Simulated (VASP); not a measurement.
# CdTe2Se4 (I-4) in VASP: further runs

CdTe2Se4 is run at these levels: PBE; tasks: single point.

Everything below comes from runs of VASP 6.6.1. Logs are shortened: lines on timing, memory, paths and dates and some standing lists are left out, and cuts for length are marked.

### Step 1. The cell of the first run

Symmetry: I-4, No. 82, tetragonal system. Conventional cell: a = 5.613 Å, b = 5.613 Å, c = 10.860 Å, α = 90.00°, β = 90.00°, γ = 90.00°. Te (site symmetry -4) has 4 Se at 2.52 Å within 3.3 Å. Within 3.3 Å of Te (site symmetry -4) lie 4 Se at 2.48 Å. Se (site symmetry 1) has 2 Te at 2.48 to 2.52 Å and 1 Cd at 2.62 Å and 3 Se at 3.35 to 3.46 Å within 3.5 Å. Cd (site symmetry -4) has 4 Se at 2.62 Å within 3.5 Å.

### Step 2. Single point, PBE

File INCAR:

```
  PREC = Accurate
  ENCUT = 500
  EDIFF = 1E-6
  ISMEAR = 1
  SIGMA = 0.0213
  LREAL = F
  LASPH = T
  NELM = 120
  ALGO = Normal
  ISIF = 2
  LWAVE = F
  LCHARG = F
  GGA = PE
  NBANDS = 33
  GGA_COMPAT = F
```

File KPOINTS:

```
regular mesh
0
Gamma
  4 4 4
```

File POSCAR:

```
CdTe2Se4
1.0
    0.0000000000      5.6133330000      0.0000000000
    5.6133330000      0.0000000000      0.0000000000
    2.8066660000      2.8066660000     -5.4298360000
Te Se Cd
2 4 1
Direct
    0.7500000000      0.2500000000      0.5000000000
    0.5000000000      0.5000000000      0.0000000000
    0.3738000000      0.4384000000      0.7104000000
    0.5616000000      0.0842000000      0.2896000000
    0.9158000000      0.8512000000      0.7104000000
    0.1488000000      0.6262000000      0.2896000000
    0.0000000000      0.0000000000      0.0000000000
```

Potentials or basis: VASP PAW PBE potentials, release 64 (Te, Se, Cd).

The run is started by

```sh
> cat potpaw_PBE.64/Te/POTCAR potpaw_PBE.64/Se/POTCAR potpaw_PBE.64/Cd/POTCAR > POTCAR
> mpirun -np 1 vasp_std > vasp.out
```

OUTCAR:

```text
PREC = Accurate
   ENCUT = 500
   EDIFF = 1E-6
   ISMEAR = 1
   LREAL = F
   LASPH = T
   NELM = 120
   ISIF = 2
   GGA = PE

 ion  position               nearest neighbor table
   1  0.750  0.250  0.500-   4 2.52   3 2.52   5 2.52   6 2.52
   2  0.500  0.500  0.000-   3 2.48   6 2.48   4 2.48   5 2.48
   3  0.374  0.438  0.710-   2 2.48   1 2.52   7 2.62
   4  0.562  0.084  0.290-   2 2.48   1 2.52   7 2.62
   5  0.916  0.851  0.710-   2 2.48   1 2.52   7 2.62
   6  0.149  0.626  0.290-   2 2.48   1 2.52   7 2.62
   7  0.000  0.000  0.000-   5 2.62   6 2.62   4 2.62   3 2.62

  LATTYP: Found a body centered tetragonal cell.
 ALAT       =     5.6133330000
 C/A-ratio  =     1.9346210175

  Lattice vectors:

 A1 = (  -2.8066660000,   2.8066670000,   5.4298360000)
 A2 = (   2.8066670000,  -2.8066660000,   5.4298360000)
 A3 = (   2.8066660000,   2.8066660000,  -5.4298360000)

Analysis of symmetry for initial positions (statically):
=====================================================================
 Subroutine PRICEL returns:
 Original cell was already a primitive cell.

 Routine SETGRP: Setting up the symmetry group for a
 body centered tetragonal supercell.

 Subroutine GETGRP returns: Found  4 space group operations
 (whereof  4 operations were pure point group operations)
 out of a pool of 16 trial point group operations.

The static configuration has the point symmetry S_4 .

Analysis of symmetry for dynamics (positions and initial velocities):
=====================================================================
 Subroutine PRICEL returns:
 Original cell was already a primitive cell.

 Routine SETGRP: Setting up the symmetry group for a
 body centered tetragonal supercell.

 Subroutine GETGRP returns: Found  4 space group operations
 (whereof  4 operations were pure point group operations)
 out of a pool of 16 trial point group operations.

The dynamic configuration has the point symmetry S_4 .

 Subroutine INISYM returns: Found  4 space group operations
 (whereof  4 operations are pure point group operations),
 and found     1 'primitive' translations

----------------------------------------------------------------------------------------

                                     Primitive cell

  volume of cell :     171.0915

  direct lattice vectors                    reciprocal lattice vectors
[... 88 lines left out ...]
   EDIFFG = 0.1E-04   stopping-criterion for IOM
   NSW    =      0    number of steps for IOM
   IBRION =     -1    ionic relax: 0-MD 1-quasi-New 2-CG
   NFREE  =      0    steps in history (QN), initial steepest desc. (CG)
   ISIF   =      2    stress and relaxation
   ISYM   =      2    0-nonsym 1-usesym 2-fastsym
   POTIM  = 0.5000    time-step for ionic-motion
   TEBEG  =    0.0;   TEEND  =   0.0 temperature during run
   PSTRESS=    0.0 pullay stress
   NELECT =      48.0000    total number of electrons
   NUPDOWN=      -1.0000    fix difference up-down
   EMIN   =  10.00;   EMAX   =-10.00  energy-range for DOS
   EFERMI =   0.00;   METHOD = LEGACY
   ISMEAR =     1;   SIGMA  =   0.02  broadening in eV -4-tet -1-fermi 0-gaus
   EFERMI_NEDOS =   21; number of points for ismear=-14 and -15
   IALGO  =     38    algorithm
   IMIX   =      4    mixing-type and parameters
     AMIX     =   0.40;   BMIX     =  1.00
     AMIX_MAG =   1.60;   BMIX_MAG =  1.00
  volume/ion in A,a.u.               =      24.44       164.94
  Fermi-wavevector in a.u.,A,eV,Ry     =   1.071715  2.025247 15.627272  1.148572
  Thomas-Fermi vector in A             =   2.207463
   LORBIT       =      0    0 simple, 1 ext, 2 COOP (PROOUT), +10 PAW based schemes
   GGA     = PE    functional components
   LHFCALC =     F    Hartree Fock is set to
   AEXX    =    0.0000 exact exchange contribution
   IVDW    =     0    specifies the selected vdW correction
   LEPSILON=     F    determine dielectric tensor
   LRPA    =     F    only Hartree local field effects (RPA)
 non-spin polarized calculation
 Methfessel and Paxton  Order N= 1 SIGMA  =   0.02
  energy-cutoff  :      500.00
  volume of cell :      171.09
 maximum number of plane-waves:      4380
 NGX is ok and might be reduce to    42

 number of electron      47.9999997 magnetization

 Free energy of the ion-electron system (eV)
  ---------------------------------------------------
  ext. energy  EPLUGINS =         0.00000000
  ---------------------------------------------------
  free energy    TOTEN  =       -16.33083429 eV

  energy without entropy =      -16.33014005  energy(sigma->0) =      -16.33060288

 E-fermi :   6.1866     XC(G=0):  -9.7887

 val. band max:        6.1311761155   @ k =  -0.2500  -0.2500   0.2500
 cond. band min:       6.1898300759   @ k =  -0.2500   0.0000   0.2500
 fundamental gap:      0.0586539604
 Fermi energy:         6.1866355403

 k-point     1 :       0.0000    0.0000    0.0000
  band No.  band energies     occupation
      1     -10.7978      2.00000
      2      -8.1971      2.00000
      3      -8.1971      2.00000
      4      -8.1414      2.00000
      5      -7.2194      2.00000
      6      -4.3432      2.00000
[... 493 lines left out ...]
     32      10.8185      0.00000
     33      10.8438      0.00000

------------------------ aborting loop because EDIFF is reached ----------------------------------------

  FORCE on cell =-STRESS in cart. coord.  units (eV):
  Direction    XX          YY          ZZ          XY          YZ          ZX
  --------------------------------------------------------------------------------------
  -------------------------------------------------------------------------------------
  Total       23.9992108     23.9992108     26.0587206      0.0000017      0.0000024      0.0000024
  in kB      224.7393996    224.7393996    244.0255759      0.0000155      0.0000225      0.0000225
  external PRESSURE =     231.1681250 kB  Pullay stress =       0.0000000 kB

 VOLUME and BASIS-vectors are now :
 -----------------------------------------------------------------------------
  energy-cutoff  :      500.00
  volume of cell :      171.09
      direct lattice vectors                 reciprocal lattice vectors
     0.000000000  5.613333000  0.000000000     0.000000000  0.178147279  0.092083796
     5.613333000  0.000000000  0.000000000     0.178147279  0.000000000  0.092083796
     2.806666000  2.806666000 -5.429836000     0.000000000  0.000000000 -0.184167625

 POSITION                                       TOTAL-FORCE (eV/Angst)
 -----------------------------------------------------------------------------------
      2.80667      5.61333     -2.71492        -0.000000     -0.000000      0.000000
      2.80667      2.80667      0.00000        -0.000000      0.000000      0.000000
      4.45474      4.09212     -3.85736         0.597850     -3.017252      1.109617
      1.28545      3.96526     -1.57248        -3.017252     -0.597850     -1.109617
      6.77192      7.13455     -3.85736        -0.597850      3.017252      1.109617
      4.32788      1.64807     -1.57248         3.017252      0.597850     -1.109617
      0.00000      0.00000      0.00000         0.000000      0.000000      0.000000
 -----------------------------------------------------------------------------------
    total drift:                               -0.000001     -0.000003     -0.000001

  FREE ENERGIE OF THE ION-ELECTRON SYSTEM (eV)
  ---------------------------------------------------
  free  energy   TOTEN  =       -16.3308342924 eV

  energy  without entropy=      -16.3301400500  energy(sigma->0) =      -16.33060288
```

Run time: 1.9 min. Hardware: 1 thread of Intel Xeon 8481C, shared host; peak memory 0.32 GiB.

Results:

```yaml
Free_energy: -16.3308 eV
Pressure: 23.1 GPa
Largest_force: 3.270 eV/Å
Band_gap_on_the_k_mesh: zero (bands 24 and 25 overlap by 1.02 eV)
```

Forces on the atoms (eV/Å):
```
Te   0.000  0.000  0.000
Te   0.000  0.000  0.000
Se   0.598 -3.017  1.110
Se  -3.017 -0.598 -1.110
Se  -0.598  3.017  1.110
Se   3.017  0.598 -1.110
Cd   0.000  0.000  0.000
```

Levels at points of the mesh, in eV from the Fermi level:
```csv
k point,band 21,band 22,band 23,band 24,band 25,band 26,band 27,band 28
"(0.00, 0.00, 0.00)",-2.41,-2.30,-1.13,-0.47,0.25,0.25,0.60,1.77
"(0.50, 0.00, 0.00)",-2.92,-0.83,-0.63,-0.24,0.91,1.02,1.25,1.71
"(0.50, 0.50, 0.00)",-2.85,-2.08,-1.33,-0.27,0.77,1.03,1.32,1.46
"(0.00, 0.00, 0.50)",-3.22,-1.94,-1.86,-0.78,-0.78,0.22,0.44,1.74
```

Caveat: the cell stands under pressure; spin-orbit coupling is left out, which moves the levels of the heavy elements; forces of over 1 eV/Å act on the atoms, so gaps and moduli don't describe the material at rest.

### Step 3. Single point, PBE

File INCAR:

```
SYSTEM = CdTe2Se4
PREC = Accurate ; ENCUT = 500
EDIFF = 1E-6 ; ISMEAR = -5
SIGMA = 0.1 ; LREAL = .False.
LASPH = .True. ; NELM = 120
ALGO = Normal ; ISIF = 2
LWAVE = .False. ; LCHARG = .False.
GGA = PE ; NBANDS = 33
GGA_COMPAT = .False.
```

File KPOINTS:

```
Automatic mesh
0
Gamma
  4 4 4
  0 0 0
```

POSCAR is that of step 2.

Potentials or basis: VASP PAW PBE potentials, release 64 (Te, Se, Cd).

The run is started by

```sh
> cat potpaw_PBE.64/Te/POTCAR potpaw_PBE.64/Se/POTCAR potpaw_PBE.64/Cd/POTCAR > POTCAR
> mpirun -np 1 vasp_std > vasp.out
```

It took 2 min on 1 thread of Intel Xeon 8481C, shared host; peak memory 0.32 GiB.

It converged, with:

```
Free energy            : -16.3219 eV
Pressure               : 23.2 GPa
Largest force          : 3.296 eV/Å
Band gap on the k mesh : zero (bands 24 and 25 overlap by 1.02 eV)
```

Forces on the atoms (eV/Å):
```
Te   0.000  0.000  0.000
Te   0.000  0.000  0.000
Se   0.650 -3.035  1.110
Se  -3.035 -0.650 -1.110
Se  -0.650  3.035  1.110
Se   3.035  0.650 -1.110
Cd   0.000  0.000  0.000
```

Stress tensor (GPa, compression positive):
```
22.74  0.00  0.00
 0.00 22.74  0.00
 0.00  0.00 24.11
```

Levels at points of the mesh, in eV from the Fermi level:
```
           k point  band 22  band 23  band 24  band 25  band 26  band 27
(0.00, 0.00, 0.00)    -2.31    -1.14    -0.48     0.24     0.24     0.59
(0.50, 0.00, 0.00)    -0.84    -0.64    -0.24     0.90     1.02     1.24
(0.50, 0.50, 0.00)    -2.09    -1.34    -0.28     0.76     1.02     1.31
(0.00, 0.00, 0.50)    -1.94    -1.87    -0.79    -0.79     0.22     0.42
```

Caveat: the cell stands under pressure; spin-orbit coupling is left out, which moves the levels of the heavy elements; forces of over 1 eV/Å act on the atoms, so gaps and moduli don't describe the material at rest; tetrahedron occupations give inexact forces and stress in metals.

### Step 4. Single point, PBE

File INCAR:

```
PREC     = Accurate       # precision mode
ENCUT    = 500            # plane-wave cutoff, eV
EDIFF    = 1E-6           # SCF threshold, eV
ISMEAR   = 1              # smearing method
SIGMA    = 0.0213         # smearing width, eV
LREAL    = False          # projectors in reciprocal space
LASPH    = True           # aspherical terms in the spheres
NELM     = 120            # most SCF steps
ALGO     = Normal         # electronic algorithm
ISIF     = 2              # what is computed and relaxed
LWAVE    = False          # write WAVECAR
LCHARG   = True           # write CHGCAR
GGA      = PE             # functional
LELF     = True           # ELF
LVHAR    = True         
NBANDS   = 33             # bands
ISYM     = 0            
GGA_COMPAT= False
```

File KPOINTS:

```
Automatic mesh
0
Gamma
  4 4 4
  0.5 0.5 0.5
```

POSCAR is that of step 3.

The run is started by

```sh
> cat potpaw_PBE.64/Te/POTCAR potpaw_PBE.64/Se/POTCAR potpaw_PBE.64/Cd/POTCAR > POTCAR
> mpirun -np 1 vasp_std > vasp.out
```

Wall time 7.1 min (1 thread of Intel Xeon 8481C, shared host); peak memory 0.5 GiB.

It converged, with:

| Item | Value |
| --- | --- |
| Free energy | -16.3569 eV |
| Pressure | 23.1 GPa |
| Largest force | 3.211 eV/Å |
| Band gap on the k mesh | zero (bands 24 and 25 overlap by 0.54 eV) |

Forces on the atoms (eV/Å):
```
Te   0.000  0.000  0.000
Te   0.000  0.000  0.000
Se   0.594 -2.966  1.077
Se  -2.966 -0.594 -1.077
Se  -0.594  2.966  1.077
Se   2.966  0.594 -1.077
Cd   0.000  0.000  0.000
```

Stress tensor (GPa, compression positive):
```
22.27  0.00  0.00
 0.00 22.27  0.00
 0.00  0.00 24.80
```

Levels at points of the mesh, in eV from the Fermi level:
```csv
k point,band 20,band 21,band 22,band 23,band 24,band 25,band 26,band 27,band 28,band 29
"(0.12, 0.12, 0.12)",-3.02,-2.43,-1.51,-0.84,-0.50,0.30,0.50,0.90,1.79,2.09
```

Caveat: the cell stands under pressure; semilocal functionals underestimate gaps, and a narrow one can read as zero; spin-orbit coupling is left out, which moves the levels of the heavy elements; forces of over 1 eV/Å act on the atoms, so gaps and moduli don't describe the material at rest.

### Step 5. Summary

```tsv
k mesh	smearing	gap on the mesh (eV)	pressure (GPa)	largest force (eV/Å)
4 × 4 × 4	methfessel-paxton 0.0213 eV	none	23.1	3.27
4 × 4 × 4	tetrahedron	none	23.2	3.30
4 × 4 × 4, shifted	methfessel-paxton 0.0213 eV	none	23.1	3.21
```

Alike in all rows: task single point; level PBE; potentials or basis VASP PAW PBE potentials, release 64 (Te, Se, Cd); no spin polarisation; cell as given; cutoff (eV) 500.

Caveats: the cell stands under pressure; spin-orbit coupling is left out, which moves the levels of the heavy elements; forces of over 1 eV/Å act on the atoms, so gaps and moduli don't describe the material at rest; tetrahedron occupations give inexact forces and stress in metals (at least some runs); semilocal functionals underestimate gaps, and a narrow one can read as zero (at least some runs).

Total energies depend on the potentials used, so only differences within one code and one set of settings carry meaning.

The gap in the log of VASP goes by the Fermi energy; the results here count the filled bands.